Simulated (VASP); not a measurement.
# Ta3N (P3m1) in VASP: a series of runs, part 2 of 2

VASP 6.6.1. The steps go on from the part before.

## 3. Single point, PBE (atom 2 (Ta) moved -0.090 Å along Cartesian [0 0 1])

INCAR reads:

```
SYSTEM = Ta3N
ALGO = Normal
EDIFF = 1E-6
ENCUT = 520
GGA = PE
ISIF = 2
ISMEAR = 0
LASPH = .True.
LCHARG = .False.
LREAL = .False.
LWAVE = .False.
NBANDS = 27
NELM = 100
PREC = Accurate
SIGMA = 0.15
```

KPOINTS reads:

```
k-points
0
Gamma
  18 18 6
  0 0 0
```

POSCAR reads:

```
Ta3N
1.0
    3.0217748255      0.0000000000      0.0000000000
   -1.5108874128      2.6169337634      0.0000000000
    0.0000000000      0.0000000000      7.5575881873
Ta N
3 1
Direct
    0.0000000000      0.0000000000      0.5000000000
    0.3333333333      0.6666666667      0.1616864937
    0.6666666667      0.3333333333      0.8264049453
    0.0000000000      0.0000000000      0.0000000000
```

Potentials or basis: VASP PAW PBE potentials, release 64 (Ta_pv, N).

On the command line:

```
$ cat potpaw_PBE.64/Ta_pv/POTCAR potpaw_PBE.64/N/POTCAR > POTCAR
$ mpirun -np 1 vasp_std > vasp.out
```

OUTCAR:

```text
SYSTEM = Ta3N
   EDIFF = 1E-6
   ENCUT = 520
   GGA = PE
   ISIF = 2
   ISMEAR = 0
   LASPH = .True.
   LREAL = .False.
   NELM = 100
   PREC = Accurate

 ion  position               nearest neighbor table
   1  0.000  0.000  0.500-   3 3.02   3 3.02   3 3.02   2 3.10   2 3.10   2 3.10
   2  0.333  0.667  0.162-   4 2.13   4 2.13   4 2.13   3 3.08   3 3.08   3 3.08   1 3.10   1 3.10
                             1 3.10
   3  0.667  0.333  0.826-   4 2.18   4 2.18   4 2.18   1 3.02   1 3.02   1 3.02   2 3.08   2 3.08
                             2 3.08
   4  0.000  0.000  0.000-   2 2.13   2 2.13   2 2.13   3 2.18   3 2.18   3 2.18

  LATTYP: Found a hexagonal cell.
 ALAT       =     3.0217748255
 C/A-ratio  =     2.5010428055

  Lattice vectors:

 A1 = (   3.0217748255,   0.0000000000,   0.0000000000)
 A2 = (  -1.5108874128,   2.6169337634,   0.0000000000)
 A3 = (   0.0000000000,   0.0000000000,   7.5575881873)

Analysis of symmetry for initial positions (statically):
=====================================================================
 Subroutine PRICEL returns:
 Original cell was already a primitive cell.

 Routine SETGRP: Setting up the symmetry group for a
 hexagonal supercell.

 Subroutine GETGRP returns: Found  6 space group operations
 (whereof  6 operations were pure point group operations)
 out of a pool of 24 trial point group operations.

The static configuration has the point symmetry C_3v.

Analysis of symmetry for dynamics (positions and initial velocities):
=====================================================================
 Subroutine PRICEL returns:
 Original cell was already a primitive cell.

 Routine SETGRP: Setting up the symmetry group for a
 hexagonal supercell.

 Subroutine GETGRP returns: Found  6 space group operations
 (whereof  6 operations were pure point group operations)
 out of a pool of 24 trial point group operations.

The dynamic configuration has the point symmetry C_3v.

 Subroutine INISYM returns: Found  6 space group operations
 (whereof  6 operations are pure point group operations),
 and found     1 'primitive' translations

----------------------------------------------------------------------------------------

                                     Primitive cell

  volume of cell :      59.7638

  direct lattice vectors                    reciprocal lattice vectors
     3.021774826  0.000000000  0.000000000     0.330931343  0.191063300  0.000000000
    -1.510887413  2.616933763  0.000000000     0.000000000  0.382126599  0.000000000
     0.000000000  0.000000000  7.557588187     0.000000000  0.000000000  0.132317345

  length of vectors
     3.021774826  3.021774826  7.557588187     0.382126599  0.382126599  0.132317345

  position of ions in fractional coordinates (direct lattice)
     0.000000000  0.000000000  0.500000000
     0.333333333  0.666666667  0.161686494
     0.666666667  0.333333333  0.826404945
     0.000000000  0.000000000  0.000000000

  ion indices of the primitive-cell ions
   primitive index   ion index
                 1           1
                 2           2
                 3           3
                 4           4

----------------------------------------------------------------------------------------
[... 25 lines left out ...]
 Following reciprocal coordinates:
            Coordinates               Weight
  0.000000  0.000000  0.000000      1.000000
  0.055556 -0.000000  0.000000      6.000000
  0.111111 -0.000000  0.000000      6.000000
  0.166667 -0.000000  0.000000      6.000000
  0.222222 -0.000000  0.000000      6.000000
  0.277778 -0.000000  0.000000      6.000000
[... 16 lines left out ...]
  0.333333  0.111111  0.000000     12.000000
  0.388889  0.111111  0.000000     12.000000
 [... further k-points ...]
   k-points           NKPTS =    202   k-points in BZ     NKDIM =    202   number of bands    NBANDS=     27
   number of dos      NEDOS =    301   number of ions     NIONS =      4
   total plane-waves  NPLWV =  32256
   dimension x,y,z NGX =    24 NGY =   24 NGZ =   56
   dimension x,y,z NGXF=    48 NGYF=   48 NGZF=  112
   ions per type =               3   1
   NGX,Y,Z   is equivalent  to a cutoff of  13.20, 13.20, 12.32 a.u.
   NGXF,Y,Z  is equivalent  to a cutoff of  26.41, 26.41, 24.64 a.u.
 SYSTEM =  Ta3N
   PREC   = accura    normal or accurate (medium, high low for compatibility)
   ISTART =      0    job   : 0-new  1-cont  2-samecut
   ICHARG =      2    charge: 1-file 2-atom 10-const
   ISPIN  =      1    spin polarized calculation?
   LNONCOLLINEAR =      F non collinear calculations
   LSORBIT =      F    spin-orbit coupling
   LASPH  =      T    aspherical Exc in radial PAW
   ENCUT  =  520.0 eV  38.22 Ry    6.18 a.u.   5.62  5.62 14.05*2*pi/ulx,y,z
   NELM   =    100;   NELMIN=  2; NELMDL= -5     # of ELM steps
   EDIFF  = 0.1E-05   stopping-criterion for ELM
   LREAL  =      F    real-space projection
   EDIFFG = 0.1E-04   stopping-criterion for IOM
   NSW    =      0    number of steps for IOM
   IBRION =     -1    ionic relax: 0-MD 1-quasi-New 2-CG
   NFREE  =      0    steps in history (QN), initial steepest desc. (CG)
   ISIF   =      2    stress and relaxation
   ISYM   =      2    0-nonsym 1-usesym 2-fastsym
   POTIM  = 0.5000    time-step for ionic-motion
   TEBEG  =    0.0;   TEEND  =   0.0 temperature during run
   PSTRESS=    0.0 pullay stress
   NELECT =      38.0000    total number of electrons
   NUPDOWN=      -1.0000    fix difference up-down
   EMIN   =  10.00;   EMAX   =-10.00  energy-range for DOS
   EFERMI =   0.00;   METHOD = LEGACY
   ISMEAR =     0;   SIGMA  =   0.15  broadening in eV -4-tet -1-fermi 0-gaus
   EFERMI_NEDOS =   21; number of points for ismear=-14 and -15
   IALGO  =     38    algorithm
   IMIX   =      4    mixing-type and parameters
     AMIX     =   0.40;   BMIX     =  1.00
     AMIX_MAG =   1.60;   BMIX_MAG =  1.00
  volume/ion in A,a.u.               =      14.94       100.83
  Fermi-wavevector in a.u.,A,eV,Ry     =   1.407743  2.660248 26.963211  1.981740
  Thomas-Fermi vector in A             =   2.529971
   LORBIT       =      0    0 simple, 1 ext, 2 COOP (PROOUT), +10 PAW based schemes
   GGA     = PE    functional components
   LHFCALC =     F    Hartree Fock is set to
   AEXX    =    0.0000 exact exchange contribution
   IVDW    =     0    specifies the selected vdW correction
   LEPSILON=     F    determine dielectric tensor
   LRPA    =     F    only Hartree local field effects (RPA)
 non-spin polarized calculation
 Gauss-broadening in eV      SIGMA  =   0.15
  energy-cutoff  :      520.00
  volume of cell :       59.76
 maximum number of plane-waves:      1636
 NGX is ok and might be reduce to    24

 number of electron      37.9999998 magnetization

 Free energy of the ion-electron system (eV)
  ---------------------------------------------------
  ext. energy  EPLUGINS =         0.00000000
  ---------------------------------------------------
  free energy    TOTEN  =       -45.56288914 eV

  energy without entropy =      -45.52702408  energy(sigma->0) =      -45.54495661

 E-fermi :   6.6541     XC(G=0): -12.6894

 val. band max:        6.6523504030   @ k =   0.2222   0.1111   0.1667
 cond. band min:       6.6543180647   @ k =   0.3889  -0.0000   0.5000
 fundamental gap:      0.0019676617
 Fermi energy:         6.6540915387

 k-point     1 :       0.0000    0.0000    0.0000
  band No.  band energies     occupation
      1     -28.5928      2.00000
      2     -28.1821      2.00000
      3     -27.9127      2.00000
      4     -27.9127      2.00000
      5     -27.8688      2.00000
      6     -27.8688      2.00000
[... 709 lines left out ...]
     26      11.4810      0.00000
     27      11.8896      0.00000

 [... further k-points ...]

------------------------ aborting loop because EDIFF is reached ----------------------------------------

  FORCE on cell =-STRESS in cart. coord.  units (eV):
  Direction    XX          YY          ZZ          XY          YZ          ZX
  --------------------------------------------------------------------------------------
  -------------------------------------------------------------------------------------
  Total        1.2642717      1.2642717      0.2316068     -0.0000000      0.0000000     -0.0000000
  in kB       33.8932283     33.8932283      6.2090315     -0.0000000      0.0000000     -0.0000000
  external PRESSURE =      24.6651627 kB  Pullay stress =       0.0000000 kB

 VOLUME and BASIS-vectors are now :
 -----------------------------------------------------------------------------
  energy-cutoff  :      520.00
  volume of cell :       59.76
      direct lattice vectors                 reciprocal lattice vectors
     3.021774826  0.000000000  0.000000000     0.330931343  0.191063300  0.000000000
    -1.510887413  2.616933763  0.000000000     0.000000000  0.382126599  0.000000000
     0.000000000  0.000000000  7.557588187     0.000000000  0.000000000  0.132317345

 POSITION                                       TOTAL-FORCE (eV/Angst)
 -----------------------------------------------------------------------------------
      0.00000      0.00000      3.77879        -0.000000      0.000000     -0.529054
     -0.00000      1.74462      1.22196         0.000000      0.000000      1.444083
      1.51089      0.87231      6.24563         0.000000     -0.000000     -0.225433
      0.00000      0.00000      0.00000        -0.000000      0.000000     -0.689596
 -----------------------------------------------------------------------------------
    total drift:                               -0.000000      0.000000      0.000115

  FREE ENERGIE OF THE ION-ELECTRON SYSTEM (eV)
  ---------------------------------------------------
  free  energy   TOTEN  =       -45.5628891408 eV

  energy  without entropy=      -45.5270240836  energy(sigma->0) =      -45.54495661
```

OSZICAR:

```text
N       E                     dE             d eps       ncg     rms          rms(c)
DAV:   1     0.340596226321E+03    0.34060E+03   -0.21184E+04 10916   0.147E+03
DAV:   2    -0.329669796871E+02   -0.37356E+03   -0.36509E+03 12375   0.428E+02
DAV:   3    -0.492319227673E+02   -0.16265E+02   -0.15936E+02 13972   0.818E+01
DAV:   4    -0.494918168049E+02   -0.25989E+00   -0.25838E+00 13807   0.101E+01
DAV:   5    -0.494951496445E+02   -0.33328E-02   -0.33270E-02 14215   0.103E+00    0.301E+01
DAV:   6    -0.460199759510E+02    0.34752E+01   -0.15975E+01 14275   0.229E+01    0.141E+01
DAV:   7    -0.456866101249E+02    0.33337E+00   -0.26846E+00 14148   0.913E+00    0.637E+00
DAV:   8    -0.457285585357E+02   -0.41948E-01   -0.30534E+00 14219   0.694E+00    0.240E+00
DAV:   9    -0.455638877038E+02    0.16467E+00   -0.11719E+00 14190   0.686E+00    0.607E-01
DAV:  10    -0.455635839007E+02    0.30380E-03   -0.37245E-02 13715   0.121E+00    0.220E-01
DAV:  11    -0.455630014446E+02    0.58246E-03   -0.67421E-03 14352   0.657E-01    0.141E-01
DAV:  12    -0.455628966172E+02    0.10483E-03   -0.14748E-03 15134   0.282E-01    0.621E-02
DAV:  13    -0.455628917373E+02    0.48799E-05   -0.20878E-04 13989   0.878E-02    0.212E-02
DAV:  14    -0.455628897155E+02    0.20218E-05   -0.93631E-06 12728   0.230E-02    0.643E-03
DAV:  15    -0.455628891408E+02    0.57461E-06   -0.12315E-06  7164   0.837E-03
   1 F= -.45562889E+02 E0= -.45544957E+02  d E =-.358651E-01
```

stdout:

```text
POSCAR found type information on POSCAR TaN
 POSCAR found :  2 types and       4 ions
 scaLAPACK will be used
 LDA part: xc-table for (Slater+PW92), standard interpolation
 POSCAR, INCAR and KPOINTS ok, starting setup
 FFT: planning ... GRIDC
 FFT: planning ... GRID_SOFT
 FFT: planning ... GRID
 WAVECAR not read
 entering main loop
```

It took 2 min on 1 thread of Intel Xeon 6975P-C (Granite Rapids), shared host; peak memory 0.37 GiB.

What came out:

| Item | Value |
| --- | --- |
| Free energy | -45.5629 eV |
| Pressure | 2.5 GPa |
| Largest force | 1.444 eV/Å |
| Band gap on the k mesh | zero (bands 19 and 20 overlap by 0.93 eV) |

Forces on the atoms (eV/Å):
```
Ta   0.000  0.000 -0.529
Ta   0.000  0.000  1.444
Ta   0.000  0.000 -0.225
N    0.000  0.000 -0.690
```

Caveat: the cell differs from its parent crystal (atom 2 (Ta) moved -0.090 Å along Cartesian [0 0 1]); spin-orbit coupling is left out, which moves the levels of the heavy elements; forces of over 1 eV/Å act on the atoms, so gaps and moduli don't describe the material at rest.
